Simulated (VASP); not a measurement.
# MgO (Fm-3m) in VASP: vibrations by perturbation theory with PBE

Aim: the vibrations by perturbation theory of MgO with PBE.

Everything below comes from runs of VASP 6.6.1. Logs are shortened: lines on timing, memory, paths and dates and some standing lists are left out, and cuts for length are marked.

### Step 1. The cell of the first run

It takes space group Fm-3m (No. 225, cubic). The conventional cell has a = 4.254 Å, b = 4.254 Å, c = 4.254 Å, α = 90.00°, β = 90.00°, γ = 90.00°. Within 2.8 Å of Mg (site symmetry m-3m) lie 6 O at 2.13 Å. Within 2.8 Å of O (site symmetry m-3m) lie 6 Mg at 2.13 Å.

### Step 2. Vibrations by perturbation theory, PBE

Input file INCAR:

```
SYSTEM = MgO
PREC     = Accurate       ! precision mode
ENCUT    = 600            ! plane-wave cutoff, eV
EDIFF    = 1E-8           ! SCF threshold, eV
ISMEAR   = 0              ! smearing method
SIGMA    = 0.01           ! smearing width, eV
LREAL    = .False.        ! projectors in reciprocal space
LASPH    = .True.         ! aspherical terms in the spheres
NELM     = 120            ! most SCF steps
ALGO     = Normal         ! electronic algorithm
ISIF     = 2              ! what is computed and relaxed
LWAVE    = .False.        ! write WAVECAR
LCHARG   = .True.         ! write CHGCAR
GGA      = PE             ! functional
IBRION   = 8              ! ionic algorithm
NSW      = 1              ! ionic steps
LEPSILON = .True.         ! dielectric tensor by DFPT
GGA_COMPAT= .False.
```

Input file KPOINTS:

```
regular mesh
0
Gamma
  10 10 10
  0 0 0
```

Input file POSCAR:

```
MgO
1.0
    0.0000000000      2.1268779578      2.1268779578
    2.1268779578      0.0000000000      2.1268779578
    2.1268779578      2.1268779578      0.0000000000
Mg O
1 1
Direct
    0.0000000000      0.0000000000      0.0000000000
    0.5000000000      0.5000000000      0.5000000000
```

Potentials or basis: VASP PAW PBE potentials, release 64 (Mg, O).

On the command line:

```sh
$ cat potpaw_PBE.64/Mg/POTCAR potpaw_PBE.64/O/POTCAR > POTCAR
$ mpirun -np 1 vasp_std > vasp.out
```

OUTCAR:

```text
SYSTEM = MgO
   PREC = Accurate
   ENCUT = 600
   EDIFF = 1E-8
   ISMEAR = 0
   LREAL = .False.
   LASPH = .True.
   NELM = 120
   ISIF = 2
   GGA = PE
   IBRION = 8
   NSW = 1
   LEPSILON = .True.

 ion  position               nearest neighbor table
   1  0.000  0.000  0.000-   2 2.13   2 2.13   2 2.13   2 2.13   2 2.13   2 2.13
   2  0.500  0.500  0.500-   1 2.13   1 2.13   1 2.13   1 2.13   1 2.13   1 2.13

  LATTYP: Found a face centered cubic cell.
 ALAT       =     4.2537559156

  Lattice vectors:

 A1 = (   0.0000000000,   2.1268779578,   2.1268779578)
 A2 = (   2.1268779578,   0.0000000000,   2.1268779578)
 A3 = (   2.1268779578,   2.1268779578,   0.0000000000)

Analysis of symmetry for initial positions (statically):
=====================================================================
 Subroutine PRICEL returns:
 Original cell was already a primitive cell.

 Routine SETGRP: Setting up the symmetry group for a
 face centered cubic supercell.

 Subroutine GETGRP returns: Found 48 space group operations
 (whereof 48 operations were pure point group operations)
 out of a pool of 48 trial point group operations.

The static configuration has the point symmetry O_h .

Analysis of symmetry for dynamics (positions and initial velocities):
=====================================================================
 Subroutine PRICEL returns:
 Original cell was already a primitive cell.

 Routine SETGRP: Setting up the symmetry group for a
 face centered cubic supercell.

 Subroutine GETGRP returns: Found 48 space group operations
 (whereof 48 operations were pure point group operations)
 out of a pool of 48 trial point group operations.

The dynamic configuration has the point symmetry O_h .

 Subroutine INISYM returns: Found 48 space group operations
 (whereof 48 operations are pure point group operations),
 and found     1 'primitive' translations

----------------------------------------------------------------------------------------

                                     Primitive cell

  volume of cell :      19.2423

  direct lattice vectors                    reciprocal lattice vectors
     0.000000000  2.126877958  2.126877958    -0.235086361  0.235086361  0.235086361
     2.126877958  0.000000000  2.126877958     0.235086361 -0.235086361  0.235086361
     2.126877958  2.126877958  0.000000000     0.235086361  0.235086361 -0.235086361

  length of vectors
     3.007859653  3.007859653  3.007859653     0.407181522  0.407181522  0.407181522

  position of ions in fractional coordinates (direct lattice)
     0.000000000  0.000000000  0.000000000
     0.500000000  0.500000000  0.500000000

  ion indices of the primitive-cell ions
   primitive index   ion index
                 1           1
                 2           2

----------------------------------------------------------------------------------------

 KPOINTS: regular mesh

Automatic generation of k-mesh.
 Grid dimensions read from file:
 generate k-points for:   10   10   10

 Generating k-lattice:
[... 412 lines left out ...]
 ------------------------------------------------------

 Free energy of the ion-electron system (eV)
  ---------------------------------------------------
  ---------------------------------------------------
  free energy    TOTEN  =        -0.12738391 eV

  energy without entropy =       -0.12738391

------------------------ aborting loop because EDIFF is reached ----------------------------------------

--------------------------------------- Ionic step        2  -------------------------------------------

------------------------ aborting loop because EDIFF is reached ----------------------------------------

--------------------------------------- Ionic step        3  -------------------------------------------

------------------------ aborting loop because EDIFF is reached ----------------------------------------

 PIEZOELECTRIC TENSOR FIELD DIRECTION 3  (e Angst)
 -----------------------------------------------------------------------------
    -0.00015  0.00000 -0.00000           ( -0.00001  0.00000 -0.00000)
     0.00000 -0.00015  0.00000           (  0.00000 -0.00001  0.00000)
    -0.00000  0.00000 -0.00017           ( -0.00000  0.00000 -0.00001)

 PIEZOELECTRIC TENSOR FIELD DIRECTION 3  (C/m^2)
 -----------------------------------------------------------------------------
    -0.00013  0.00000 -0.00000
     0.00000 -0.00013  0.00000
    -0.00000  0.00000 -0.00014

--------------------------------------- Ionic step        4  -------------------------------------------

------------------------ aborting loop because EDIFF is reached ----------------------------------------

[... ionic steps 5 to 6 ...]

--------------------------------------- Ionic step        7  -------------------------------------------

 Free energy of the ion-electron system (eV)
  ---------------------------------------------------
  ---------------------------------------------------
  free energy    TOTEN  =        -0.36051699 eV

  energy without entropy =       -0.36051699

------------------------ aborting loop because EDIFF is reached ----------------------------------------

 INTERNAL STRAIN TENSOR  FOR ION    2  DIRECTION 1   (eV/Angst):
 -----------------------------------------------------------------------------
    -0.00455  0.00000  0.00000
     0.00000  0.00694 -0.00000
     0.00000 -0.00000  0.00694

 MACROSCOPIC STATIC DIELECTRIC TENSOR (including local field effects in DFT)
 ------------------------------------------------------
           3.169729     0.000000     0.000000
           0.000000     3.169729     0.000000
          -0.000000    -0.000000     3.169729
 ------------------------------------------------------

 PIEZOELECTRIC TENSOR (including local field effects)  for field in x, y, z        (e  Angst)
          XX          YY          ZZ          XY          YZ          ZX
  --------------------------------------------------------------------------------
  x     0.00000     0.00000     0.00000     0.00000     0.00000     0.00000
  y     0.00000     0.00000     0.00000     0.00000     0.00000     0.00000
  z     0.00000     0.00000     0.00000     0.00000     0.00000     0.00000

 PIEZOELECTRIC TENSOR (including local field effects)  for field in x, y, z        (C/m^2)
          XX          YY          ZZ          XY          YZ          ZX
  --------------------------------------------------------------------------------
  x     0.00000     0.00000     0.00000     0.00000     0.00000     0.00000
  y     0.00000     0.00000     0.00000     0.00000     0.00000     0.00000
  z     0.00000     0.00000     0.00000     0.00000     0.00000     0.00000

 BORN EFFECTIVE CHARGES (including local field effects) (in |e|, cummulative output)
 ---------------------------------------------------------------------------------
 ion    1
    1     1.98138     0.00000    -0.00000
    2     0.00000     1.98138    -0.00000
    3     0.00000    -0.00000     1.98138
 ion    2
    1    -1.98138    -0.00000     0.00000
    2    -0.00000    -1.98138     0.00000
    3    -0.00000     0.00000    -1.98138

 INTERNAL STRAIN TENSOR FOR ION    2 for displacements in x,y,z  (eV/Angst):
          X           Y           Z          XY          YZ          ZX
  --------------------------------------------------------------------------------
  x     0.00000     0.00000     0.00000     0.00000     0.00000     0.00000
  y     0.00000     0.00000     0.00000     0.00000     0.00000     0.00000
  z     0.00000     0.00000     0.00000     0.00000     0.00000     0.00000

 SECOND DERIVATIVES (NOT SYMMETRIZED)
 ------------------------------------
               1X          1Y          1Z          2X          2Y          2Z
  1X    -4.786808    0.000000    0.000000    4.786808    0.000000    0.000000
  1Y     0.000000   -4.786808    0.000000    0.000000    4.786808    0.000000
  1Z     0.000000    0.000000   -4.786808    0.000000    0.000000    4.786808
  2X     4.805365    0.000000    0.000000   -4.805365    0.000000    0.000000
  2Y     0.000000    4.805365    0.000000    0.000000   -4.805365    0.000000
  2Z     0.000000    0.000000    4.805365    0.000000    0.000000   -4.805365

 Eigenvectors and eigenvalues of the dynamical matrix
 ----------------------------------------------------

   1 f  =   11.024341 THz    69.267975 2PiTHz  367.732420 cm-1    45.592989 meV
             X         Y         Z           dx          dy          dz
      0.000000  0.000000  0.000000    -0.629323   -0.000000    0.000000
      2.126878  2.126878  2.126878     0.777144   -0.000000    0.000000
[... 21 lines left out ...]
   6 f/i=    0.010431 THz     0.065541 2PiTHz    0.347945 cm-1     0.043140 meV
             X         Y         Z           dx          dy          dz
      0.000000  0.000000  0.000000     0.244232    0.725801   -0.132350
      2.126878  2.126878  2.126878     0.197777    0.587746   -0.107176

--------------------------------------------------------------------------------------------------------

 MACROSCOPIC STATIC DIELECTRIC TENSOR IONIC CONTRIBUTION
 ------------------------------------------------------
           7.697596     0.000000    -0.000000
           0.000000     7.697596    -0.000000
          -0.000000    -0.000000     7.697596
 ------------------------------------------------------

 ELASTIC MODULI CONTR FROM IONIC RELAXATION (kBar)
 Direction    XX          YY          ZZ          XY          YZ          ZX
 --------------------------------------------------------------------------------
 XX           0.0000      0.0000      0.0000      0.0000      0.0000      0.0000
 YY           0.0000      0.0000      0.0000      0.0000      0.0000      0.0000
 ZZ           0.0000      0.0000      0.0000      0.0000      0.0000      0.0000
 XY           0.0000      0.0000      0.0000      0.0000      0.0000      0.0000
 YZ           0.0000      0.0000      0.0000      0.0000      0.0000      0.0000
 ZX           0.0000      0.0000      0.0000      0.0000      0.0000      0.0000
 --------------------------------------------------------------------------------

 PIEZOELECTRIC TENSOR IONIC CONTR  for field in x, y, z        (C/m^2)
          XX          YY          ZZ          XY          YZ          ZX
  --------------------------------------------------------------------------------
  x     0.00000     0.00000     0.00000     0.00000     0.00000     0.00000
  y     0.00000     0.00000     0.00000     0.00000     0.00000     0.00000
  z     0.00000     0.00000     0.00000     0.00000     0.00000     0.00000
```

Run time: 1.8 min. Hardware: 1 thread of AMD EPYC 7R13 (Zen 3), shared host; peak memory 0.17 GiB.

Results:

```
Electronic dielectric tensor (diagonal)                 : 3.17
Born charges (mean of the diagonal)                     : Mg +1.98; O -1.98 e
Highest phonon frequency at Γ, LO-TO splitting left out : 368 cm⁻¹
```

Phonon frequencies in cm⁻¹ (negative: imaginary):
```
              q point        frequencies
(0.000, 0.000, 0.000)  0 0 0 368 368 368
```

Electronic dielectric tensor:
```
3.17 0.00 0.00
0.00 3.17 0.00
0.00 0.00 3.17
```

Born effective charge tensors (e):
atom 1, Mg
```
1.98 0.00 0.00
0.00 1.98 0.00
0.00 0.00 1.98
```
atom 2, O
```
-1.98  0.00  0.00
 0.00 -1.98  0.00
 0.00  0.00 -1.98
```
